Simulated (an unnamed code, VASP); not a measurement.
Pt in VASP and in the unnamed code

```
CELL_PARAMETERS angstrom
-1.63175 1.63175 1.53669
1.63175 -1.63175 1.53669
1.63175 1.63175 -1.53669
ATOMIC_POSITIONS crystal
Pt 0.00000 0.00000 0.00000
```

Change from the starting cell: strain +0.030 along x and y, -0.030 along z, atoms carried along.

Alike in both runs: task single point; functional PBEsol; k mesh 22 × 22 × 22; occupations gaussian, width 0.15 eV; no spin polarisation.

|  | VASP | unnamed code |
| --- | --- | --- |
| version | VASP 6.6.1 | unnamed code |
| potentials or method | VASP PAW PBE potentials, release 64 (Pt) | scalar-relativistic, plane waves, PAW |
| plane-wave cutoff (eV) | 520 | 420 |
| valence electrons in the cell | 10 | 18 |

```tsv
	VASP	unnamed code	unnamed code less VASP
gap on the k mesh at the Fermi level (eV)	none	none	-
pressure (GPa)	-17.2	-16.8	+0.35
traceless stress, the component that is largest in VASP (GPa)	-3.71	-3.73	-0.020
```

VASP's potentials were made for PBE, not for PBEsol. A gap of «none» marks a metal or a gap that the smearing closes. VASP's potentials hold 10 valence electrons a cell and the unnamed code's 18, so a difference there can come from the potentials and not from the codes.

Spin-orbit coupling is off throughout.

Time and hardware:

|  | VASP | unnamed code |
| --- | --- | --- |
| wall time | not given | 13 s |
| run on | 1 core | 1 thread |
| processor | AMD EPYC 9R45 (Zen 5) | Intel Xeon Platinum 8259CL (Skylake/Cascade Lake) |
| launch command | `mpirun -np 1 vasp_std > vasp.out` | `dft run input.yaml --threads 1 --pin off --max-ram 2560MiB --backend cpu --events-out ev --progress --plain --runs-dir out` |

Each run was timed once on a shared host, so it is rough. A time includes anything else that the run computed. The unnamed code was a development build.
